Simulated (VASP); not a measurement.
Crystal: Ag2HgGeSe4.

```
Ag Hg Ge Se
1.0
    -2.93479    2.99857    5.99248
     3.03496   -2.93798    6.01220
     2.97210    2.97529   -5.96230
Ag Hg Ge Se
2 1 1 4
Direct
  0.75792 0.26239 0.51001
  0.24554 0.73461 0.47762
  0.99854 0.98959 0.00676
  0.49764 0.48078 0.98458
  0.84443 0.85520 0.44504
  0.14696 0.62418 0.00661
  0.60535 0.15507 0.00809
  0.39349 0.39915 0.55270
```

```yaml
Program: VASP 6.6.1
Task: relaxation of cell and atoms
Functional: PBEsol
Potentials_or_basis: VASP PAW PBE potentials, release 64 (Ag, Hg, Ge_d, Se)
Cutoff: 600 eV
k_mesh: 4 × 4 × 4
Occupations: fermi-dirac, width 0.05 eV
Spin: no spin polarisation
```

At the start: pressure -1.4 GPa; volume 26.92 Å³/atom.

Q: How do energy, volume and symmetry change on relaxing?

A: Over 27 steps the energy falls by 40.0 meV/atom and the volume is 25.90 Å³/atom (-3.8 %); space group P1 (No. 1, to 0.1 Å) before, I-42m (No. 121, to 0.1 Å).

The path:
| step | energy change (eV) | largest force (eV/Å) | pressure (GPa) | volume (Å³) |
| --- | --- | --- | --- | --- |
| 1 | 0.0000 | 1.4410 | -1.36 | 215.37 |
| 2 | -0.2497 | 0.4409 | -0.14 | 208.25 |
| 3 | -0.2534 | 0.4359 | 0.13 | 207.28 |
| 4 | -0.2905 | 0.2903 | 0.08 | 207.13 |
| 5 | -0.3065 | 0.2142 | 0.08 | 206.93 |
| 6 | -0.3132 | 0.1108 | -0.05 | 207.39 |
| 7 | -0.3132 | 0.1082 | -0.05 | 207.36 |
| 8 | -0.3159 | 0.0688 | 0.01 | 207.14 |
| 9 | -0.3171 | 0.0681 | 0.10 | 206.86 |
| 10 | -0.3184 | 0.0562 | -0.07 | 207.46 |
| 11 | -0.3184 | 0.0497 | -0.04 | 207.40 |
| 12 | -0.3189 | 0.0266 | -0.01 | 207.23 |
| 13 | -0.3190 | 0.0256 | 0.04 | 207.13 |
| 14 | -0.3192 | 0.0272 | -0.05 | 207.39 |
| 15 | -0.3192 | 0.0283 | -0.06 | 207.41 |
| 16 | -0.3194 | 0.0249 | 0.01 | 207.27 |
| 17 | -0.3195 | 0.0248 | 0.01 | 207.21 |
| 18 | -0.3195 | 0.0272 | 0.06 | 207.07 |
| 19 | -0.3195 | 0.0256 | 0.00 | 207.15 |
| 20 | -0.3196 | 0.0196 | 0.03 | 207.11 |
| 21 | -0.3197 | 0.0279 | 0.03 | 207.10 |
| 22 | -0.3198 | 0.0189 | -0.01 | 207.27 |
| 23 | -0.3198 | 0.0146 | -0.05 | 207.36 |
| 24 | -0.3198 | 0.0152 | 0.01 | 207.25 |
| 25 | -0.3198 | 0.0147 | -0.01 | 207.26 |
| 26 | -0.3198 | 0.0151 | -0.01 | 207.25 |
| 27 | -0.3198 | 0.0090 | 0.00 | 207.20 |

Final structure:
```cif
data_structure
_symmetry_space_group_name_H-M 'P 1'
_symmetry_Int_Tables_number 1
_cell_length_a 7.2625
_cell_length_b 7.2626
_cell_length_c 7.2614
_cell_angle_alpha 132.051
_cell_angle_beta 131.985
_cell_angle_gamma 70.206
_cell_volume 207.20
loop_
_atom_site_label
_atom_site_type_symbol
_atom_site_fract_x
_atom_site_fract_y
_atom_site_fract_z
_atom_site_occupancy
Ag1 Ag 0.75144 0.25156 0.50099 1
Ag2 Ag 0.24883 0.74784 0.49893 1
Hg1 Hg 0.99605 0.00052 0.99711 1
Ge1 Ge 0.49840 0.50042 0.99865 1
Se1 Se 0.85011 0.85147 0.45613 1
Se2 Se 0.14832 0.60871 0.00104 1
Se3 Se 0.60363 0.14877 0.99828 1
Se4 Se 0.39310 0.39167 0.54030 1
```

Caveat: the PAW data sets were made with another functional, which shifts forces and pressure a little.

The PBEsol cell relaxation behind this (8 atoms in its input) took 61 min of wall time on 2 MPI ranks of AMD EPYC 7R13 (Zen 3). Launch command: `mpirun -np 2 vasp_std > vasp.out`. The host was shared with other jobs, which can slow a run.
